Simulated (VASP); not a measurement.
# GaN (P3m1) in VASP: notebook

Runs on GaN. Level: PBE. Tasks: single point.

Program: VASP 6.6.1. These are calculated values, not measurements. Logs are shortened: lines on timing, memory, paths and dates and some standing lists are left out, and cuts for length are marked.

### 1 The cell of the first run

Symmetry: P3m1, No. 156, trigonal system. The conventional cell has a = 3.018 Å, b = 3.018 Å, c = 14.486 Å, α = 90.00°, β = 90.00°, γ = 120.00°. Ga (site symmetry 3m) has 6 N at 2.13 Å within 2.8 Å. Ga (site symmetry 3m) has 6 N at 2.13 Å within 2.8 Å. Ga (site symmetry 3m) has 6 N at 2.13 Å within 2.8 Å. Ga (site symmetry 3m) has 6 N at 2.13 Å and 3 Ga at 2.78 Å within 2.8 Å. Ga (site symmetry 3m) has 6 N at 2.13 Å within 2.8 Å. Within 2.6 Å of Ga (site symmetry 3m) lie 6 N at 1.98 to 2.13 Å. N (site symmetry 3m) has 6 Ga at 2.13 Å within 2.8 Å. N (site symmetry 3m) has 6 Ga at 2.13 Å and 3 N at 2.78 Å within 2.8 Å.

### 2 Single point, PBE

INCAR reads:

```
PREC = Accurate
ENCUT = 520
EDIFF = 1E-6
ISMEAR = 0
SIGMA = 0.05
LREAL = F
LASPH = T
NELM = 60
ALGO = Normal
ISIF = 2
LWAVE = F
LCHARG = F
GGA = PE
NBANDS = 66
```

KPOINTS reads:

```
regular mesh
0
Gamma
  13 13 3
```

POSCAR reads:

```
GaN
1.0
    2.1341311777     -2.1341311777      0.0000000000
    2.1341311777      0.0000000000     -2.1341311777
    8.3633196298      8.3633196298      8.3633196298
Ga N
6 6
Direct
    1.0000000000      0.0000000000      0.3827662828
    0.3333333333      0.3333333333      0.2126479349
    0.6666666667      0.6666666667      0.5528846307
    1.0000000000      1.0000000000      0.8931213265
    0.3333333333      0.3333333333      0.7230029786
    0.6666666667      0.6666666667      0.0425295870
    0.6666666667      0.6666666667      0.2977071088
    0.0000000000      0.0000000000      0.1275887609
    0.3333333333      0.3333333333      0.4678254567
    0.6666666667      0.6666666667      0.8080621526
    1.0000000000      1.0000000000      0.6379438046
    0.3333333333      0.3333333333      0.9781805005
```

Potentials or basis: VASP PAW PBE potentials, release 64 (Ga_d, N).

Started as:

```bash
> cat potpaw_PBE.64/Ga_d/POTCAR potpaw_PBE.64/N/POTCAR > POTCAR
> mpirun -np 1 vasp_std > vasp.out
```

OUTCAR:

```text
PREC = Accurate
   ENCUT = 520
   EDIFF = 1E-6
   ISMEAR = 0
   LREAL = F
   LASPH = T
   NELM = 60
   ISIF = 2
   GGA = PE

 ion  position               nearest neighbor table
   1  0.000  0.000  0.383-   9 2.13   9 2.13   9 2.13   7 2.13   7 2.13   7 2.13
   2  0.333  0.333  0.213-   7 2.13   7 2.13   7 2.13   8 2.13   8 2.13   8 2.13
   3  0.667  0.667  0.553-  11 2.13  11 2.13  11 2.13   9 2.13   9 2.13   9 2.13
   4  0.000  0.000  0.893-  10 2.13  10 2.13  10 2.13  12 2.13  12 2.13  12 2.13   6 2.78   6 2.78
                             6 2.78
   5  0.333  0.333  0.723-  11 2.13  10 2.13  10 2.13  11 2.13  11 2.13  10 2.13
   6  0.667  0.667  0.043-  12 1.98  12 1.98  12 1.98   8 2.13   8 2.13   8 2.13   4 2.78   4 2.78
                             4 2.78
   7  0.667  0.667  0.298-   2 2.13   2 2.13   2 2.13   1 2.13   1 2.13   1 2.13
   8  0.000  0.000  0.128-   6 2.13   6 2.13   6 2.13   2 2.13   2 2.13   2 2.13
   9  0.333  0.333  0.468-   1 2.13   1 2.13   1 2.13   3 2.13   3 2.13   3 2.13
  10  0.667  0.667  0.808-   4 2.13   4 2.13   4 2.13   5 2.13   5 2.13   5 2.13
  11  0.000  0.000  0.638-   3 2.13   3 2.13   3 2.13   5 2.13   5 2.13   5 2.13
  12  0.333  0.333  0.978-   6 1.98   6 1.98   6 1.98   4 2.13   4 2.13   4 2.13

  LATTYP: Found a hexagonal cell.
 ALAT       =     3.0181172554
 C/A-ratio  =     4.7995797688

  Lattice vectors:

 A1 = (  -2.1341311777,   0.0000000000,   2.1341311777)
 A2 = (   2.1341311777,  -2.1341311777,  -0.0000000000)
 A3 = (   8.3633196298,   8.3633196298,   8.3633196298)

Analysis of symmetry for initial positions (statically):
=====================================================================
 Subroutine PRICEL returns:
 Original cell was already a primitive cell.

 Routine SETGRP: Setting up the symmetry group for a
 hexagonal supercell.

 Subroutine GETGRP returns: Found  6 space group operations
 (whereof  6 operations were pure point group operations)
 out of a pool of 24 trial point group operations.

The static configuration has the point symmetry C_3v.

Analysis of symmetry for dynamics (positions and initial velocities):
=====================================================================
 Subroutine PRICEL returns:
 Original cell was already a primitive cell.

 Routine SETGRP: Setting up the symmetry group for a
 hexagonal supercell.

 Subroutine GETGRP returns: Found  6 space group operations
 (whereof  6 operations were pure point group operations)
 out of a pool of 24 trial point group operations.

The dynamic configuration has the point symmetry C_3v.

 Subroutine INISYM returns: Found  6 space group operations
 (whereof  6 operations are pure point group operations),
 and found     1 'primitive' translations

----------------------------------------------------------------------------------------

                                     Primitive cell

  volume of cell :     114.2726

  direct lattice vectors                    reciprocal lattice vectors
     2.134131178 -2.134131178  0.000000000     0.156191586 -0.312383172  0.156191586
     2.134131178  0.000000000 -2.134131178     0.156191586  0.156191586 -0.312383172
     8.363319630  8.363319630  8.363319630     0.039856582  0.039856582  0.039856582

  length of vectors
     3.018117255  3.018117255 14.485694519     0.382589688  0.382589688  0.069033625

  position of ions in fractional coordinates (direct lattice)
     0.000000000  0.000000000  0.382766283
     0.333333333  0.333333333  0.212647935
     0.666666667  0.666666667  0.552884631
     0.000000000  0.000000000  0.893121327
     0.333333333  0.333333333  0.723002979
     0.666666667  0.666666667  0.042529587
     0.666666667  0.666666667  0.297707109
     0.000000000  0.000000000  0.127588761
     0.333333333  0.333333333  0.467825457
     0.666666667  0.666666667  0.808062153
     0.000000000  0.000000000  0.637943805
     0.333333333  0.333333333  0.978180501

  ion indices of the primitive-cell ions
   primitive index   ion index
                 1           1
                 2           2
                 3           3
                 4           4
                 5           5
                 6           6
                 7           7
                 8           8
                 9           9
                10          10
                11          11
                12          12

----------------------------------------------------------------------------------------

 KPOINTS: regular mesh

Automatic generation of k-mesh.
 Grid dimensions read from file:
 generate k-points for:   13   13    3

 Generating k-lattice:

  Cartesian coordinates                     Fractional coordinates (reciprocal lattice)
     0.012014737 -0.024029475  0.012014737     0.076923077  0.000000000  0.000000000
     0.012014737  0.012014737 -0.024029475     0.000000000  0.076923077  0.000000000
     0.013285527  0.013285527  0.013285527     0.000000000  0.000000000  0.333333333

  Length of vectors
     0.029429976  0.029429976  0.023011208

  Shift w.r.t. Gamma in fractional coordinates (k-lattice)
     0.000000000  0.000000000  0.000000000

 Subroutine IBZKPT returns following result:
 ===========================================

 Found     56 irreducible k-points:

 Following reciprocal coordinates:
            Coordinates               Weight
  0.000000  0.000000  0.000000      1.000000
  0.076923  0.000000  0.000000      6.000000
  0.153846  0.000000  0.000000      6.000000
  0.230769  0.000000  0.000000      6.000000
  0.307692  0.000000  0.000000      6.000000
  0.384615  0.000000  0.000000      6.000000
[... 16 lines left out ...]
  0.076923  0.000000  0.333333      6.000000
  0.076923  0.076923  0.333333      6.000000
 [... further k-points ...]
   k-points           NKPTS =     56   k-points in BZ     NKDIM =     56   number of bands    NBANDS=     66
   number of dos      NEDOS =    301   number of ions     NIONS =     12
   total plane-waves  NPLWV =  62208
   dimension x,y,z NGX =    24 NGY =   24 NGZ =  108
   dimension x,y,z NGXF=    48 NGYF=   48 NGZF=  216
   ions per type =               6   6
   NGX,Y,Z   is equivalent  to a cutoff of  13.22, 13.22, 12.39 a.u.
   NGXF,Y,Z  is equivalent  to a cutoff of  26.44, 26.44, 24.79 a.u.
 SYSTEM =  unknown system
   PREC   = accura    normal or accurate (medium, high low for compatibility)
   ISTART =      0    job   : 0-new  1-cont  2-samecut
   ICHARG =      2    charge: 1-file 2-atom 10-const
   ISPIN  =      1    spin polarized calculation?
   LNONCOLLINEAR =      F non collinear calculations
   LSORBIT =      F    spin-orbit coupling
   LASPH  =      T    aspherical Exc in radial PAW
   ENCUT  =  520.0 eV  38.22 Ry    6.18 a.u.   5.61  5.61 26.93*2*pi/ulx,y,z
   NELM   =     60;   NELMIN=  2; NELMDL= -5     # of ELM steps
   EDIFF  = 0.1E-05   stopping-criterion for ELM
   LREAL  =      F    real-space projection
   EDIFFG = 0.1E-04   stopping-criterion for IOM
   NSW    =      0    number of steps for IOM
   IBRION =     -1    ionic relax: 0-MD 1-quasi-New 2-CG
   NFREE  =      0    steps in history (QN), initial steepest desc. (CG)
   ISIF   =      2    stress and relaxation
   ISYM   =      2    0-nonsym 1-usesym 2-fastsym
   POTIM  = 0.5000    time-step for ionic-motion
   TEBEG  =    0.0;   TEEND  =   0.0 temperature during run
   PSTRESS=    0.0 pullay stress
   NELECT =     108.0000    total number of electrons
   NUPDOWN=      -1.0000    fix difference up-down
   EMIN   =  10.00;   EMAX   =-10.00  energy-range for DOS
   EFERMI =   0.00;   METHOD = LEGACY
   ISMEAR =     0;   SIGMA  =   0.05  broadening in eV -4-tet -1-fermi 0-gaus
   EFERMI_NEDOS =   21; number of points for ismear=-14 and -15
   IALGO  =     38    algorithm
   IMIX   =      4    mixing-type and parameters
     AMIX     =   0.40;   BMIX     =  1.00
     AMIX_MAG =   1.60;   BMIX_MAG =  1.00
  volume/ion in A,a.u.               =       9.52        64.26
  Fermi-wavevector in a.u.,A,eV,Ry     =   1.606579  3.035994 35.117934  2.581095
  Thomas-Fermi vector in A             =   2.702744
   LORBIT       =      0    0 simple, 1 ext, 2 COOP (PROOUT), +10 PAW based schemes
   GGA     = PE    functional components
   LHFCALC =     F    Hartree Fock is set to
   AEXX    =    0.0000 exact exchange contribution
   IVDW    =     0    specifies the selected vdW correction
   LEPSILON=     F    determine dielectric tensor
   LRPA    =     F    only Hartree local field effects (RPA)
 non-spin polarized calculation
 Gauss-broadening in eV      SIGMA  =   0.05
  energy-cutoff  :      520.00
  volume of cell :      114.27
 maximum number of plane-waves:      3110
   NGX = 11   NGY = 11   NGZ = 53

 number of electron     107.9999995 magnetization

 Free energy of the ion-electron system (eV)
  ---------------------------------------------------
  ext. energy  EPLUGINS =         0.00000000
  ---------------------------------------------------
  free energy    TOTEN  =       -66.56004046 eV

  energy without entropy =      -66.56003406  energy(sigma->0) =      -66.56003726

 E-fermi :   8.2139     XC(G=0): -13.0274

 val. band max:        8.0891023168   @ k =   0.0769   0.0000   0.0000
 cond. band min:       8.3225015480   @ k =   0.4615   0.0000   0.0000
 fundamental gap:      0.2333992312
 Fermi energy:         8.2139336496

 k-point     1 :       0.0000    0.0000    0.0000
  band No.  band energies     occupation
      1     -10.0922      2.00000
      2      -8.9880      2.00000
      3      -8.5661      2.00000
      4      -7.5746      2.00000
      5      -7.2646      2.00000
      6      -6.9865      2.00000
[... 58 lines left out ...]
     65      17.4376      0.00000
     66      17.4489      0.00000

 k-point     2 :       0.0769    0.0000    0.0000
  band No.  band energies     occupation
      1     -10.0020      2.00000
      2      -8.9016      2.00000
      3      -8.4825      2.00000
      4      -7.5918      2.00000
      5      -7.2672      2.00000
      6      -6.9831      2.00000
[... 1576 lines left out ...]
     65      17.2147      0.00000
     66      17.5486      0.00000

 [... further k-points ...]

------------------------ aborting loop because EDIFF is reached ----------------------------------------

  FORCE on cell =-STRESS in cart. coord.  units (eV):
  Direction    XX          YY          ZZ          XY          YZ          ZX
  --------------------------------------------------------------------------------------
  -------------------------------------------------------------------------------------
  Total        4.8658619      4.8658619      4.8658619      1.5637624      1.5637624      1.5637624
  in kB       68.2225875     68.2225875     68.2225875     21.9249785     21.9249785     21.9249785
  external PRESSURE =      68.2225875 kB  Pullay stress =       0.0000000 kB

 VOLUME and BASIS-vectors are now :
 -----------------------------------------------------------------------------
  energy-cutoff  :      520.00
  volume of cell :      114.27
      direct lattice vectors                 reciprocal lattice vectors
     2.134131178 -2.134131178  0.000000000     0.156191586 -0.312383172  0.156191586
     2.134131178  0.000000000 -2.134131178     0.156191586  0.156191586 -0.312383172
     8.363319630  8.363319630  8.363319630     0.039856582  0.039856582  0.039856582

 POSITION                                       TOTAL-FORCE (eV/Angst)
 -----------------------------------------------------------------------------------
      3.20120      3.20120      3.20120        -0.214368     -0.214368     -0.214368
      3.20120      1.06707      1.06707        -0.173686     -0.173686     -0.173686
      7.46946      3.20120      3.20120        -0.211590     -0.211590     -0.211590
      7.46946      7.46946      7.46946        -1.106256     -1.106256     -1.106256
      7.46946      5.33533      5.33533        -0.236556     -0.236556     -0.236556
      3.20120     -1.06707     -1.06707         2.345118      2.345118      2.345118
      5.33533      1.06707      1.06707         0.221663      0.221663      0.221663
      1.06707      1.06707      1.06707         0.418863      0.418863      0.418863
      5.33533      3.20120      3.20120         0.209567      0.209567      0.209567
      9.60359      5.33533      5.33533         0.180465      0.180465      0.180465
      5.33533      5.33533      5.33533         0.214310      0.214310      0.214310
      9.60359      7.46946      7.46946        -1.647530     -1.647530     -1.647530
 -----------------------------------------------------------------------------------
    total drift:                               -0.000261     -0.000261     -0.000261

  FREE ENERGIE OF THE ION-ELECTRON SYSTEM (eV)
  ---------------------------------------------------
  free  energy   TOTEN  =       -66.5600404591 eV

  energy  without entropy=      -66.5600340577  energy(sigma->0) =      -66.56003726
```

It took 5.1 min on 1 thread of Intel Xeon 6975P-C (Granite Rapids), shared host; peak memory 0.42 GiB.

Results:

```yaml
Free_energy: -66.5600 eV
Pressure: 6.8 GPa
Largest_force: 4.062 eV/Å
Band_gap_on_the_k_mesh: 0.23 eV, indirect (least direct gap 0.49 eV)
```

Forces on the atoms (eV/Å):
```
Ga  -0.214 -0.214 -0.214
Ga  -0.174 -0.174 -0.174
Ga  -0.212 -0.212 -0.212
Ga  -1.106 -1.106 -1.106
Ga  -0.237 -0.237 -0.237
Ga   2.345  2.345  2.345
N    0.222  0.222  0.222
N    0.419  0.419  0.419
N    0.210  0.210  0.210
N    0.180  0.180  0.180
N    0.214  0.214  0.214
N   -1.648 -1.648 -1.648
```

Caveat: forces of over 1 eV/Å act on the atoms, so gaps and moduli don't describe the material at rest. A k mesh can miss the band edges.

(Part 1 of 2 ends here.)
